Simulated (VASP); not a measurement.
Input of a VASP 6.6.1 run:

INCAR

```
PREC     = Accurate       # precision mode
ENCUT    = 700            # plane-wave cutoff, eV
EDIFF    = 1E-7           # SCF threshold, eV
ISMEAR   = -1             # smearing method
SIGMA    = 0.02           # smearing width, eV
LREAL    = False          # projectors in reciprocal space
LASPH    = True           # aspherical terms in the spheres
NELM     = 120            # most SCF steps
ALGO     = Normal         # electronic algorithm
ISIF     = 3              # what is computed and relaxed
LWAVE    = False          # write WAVECAR
LCHARG   = False          # write CHGCAR
LDIPOL   = True         
IDIPOL   = 3            
DIPOL    = 0.5 0.5 0.500
GGA      = PE             # functional
IBRION   = 2              # ionic algorithm
NSW      = 80             # ionic steps
EDIFFG   = -0.005         # ionic threshold
GGA_COMPAT= False        
NELMIN   = 4            
NELMDL   = -8           
LATTICE_CONSTRAINTS= .TRUE. .TRUE. .FALSE.
```

File KPOINTS:

```
Automatic mesh
0
Gamma
  12 12 1
```

POSCAR

```
TePdO
1.0
    3.1930073300      0.0000000000      0.0000000000
   -1.5965036650      2.7652254622      0.0000000000
    0.0000000000      0.0000000000     18.0000000000
Pd O Te
1 1 1
Direct
    0.3333333333      0.6666666667      0.5000000000
    0.6666666667      0.3333333333      0.5865994989
    0.6666666667      0.3333333333      0.4134005011
```

Potentials or basis: VASP PAW PBE potentials, release 64 (Pd, O, Te).

The run is started by

```console
$ cat potpaw_PBE.64/Pd/POTCAR potpaw_PBE.64/O/POTCAR potpaw_PBE.64/Te/POTCAR > POTCAR
$ mpirun -np 1 vasp_std > vasp.out
```

Task: Estimate the relaxed cell.

Result: a = 3.281 Å, b = 3.281 Å, c = 18.000 Å, α = 90.00°, β = 90.00°, γ = 120.00°.

Task: Estimate the space group after relaxing (to 0.1 Å).

Result: P3m1 (No. 156).

Final structure:
```
Pd O Te
1.0
     3.28134    0.00000    0.00000
    -1.64067    2.84173    0.00000
     0.00000    0.00000   18.00000
Pd O Te
1 1 1
Direct
  0.33333 0.66667 0.52274
  0.66667 0.33333 0.57427
  0.66667 0.33333 0.40299
```

Caveat: the relaxation moved the vacuum too, so the length across it says nothing of the material.

The PBE cell relaxation behind this (3 atoms in its input) took 11 min (wall time) on one MPI rank of Intel Xeon 6975P-C (Granite Rapids). The host was shared with other jobs, which can slow a run.
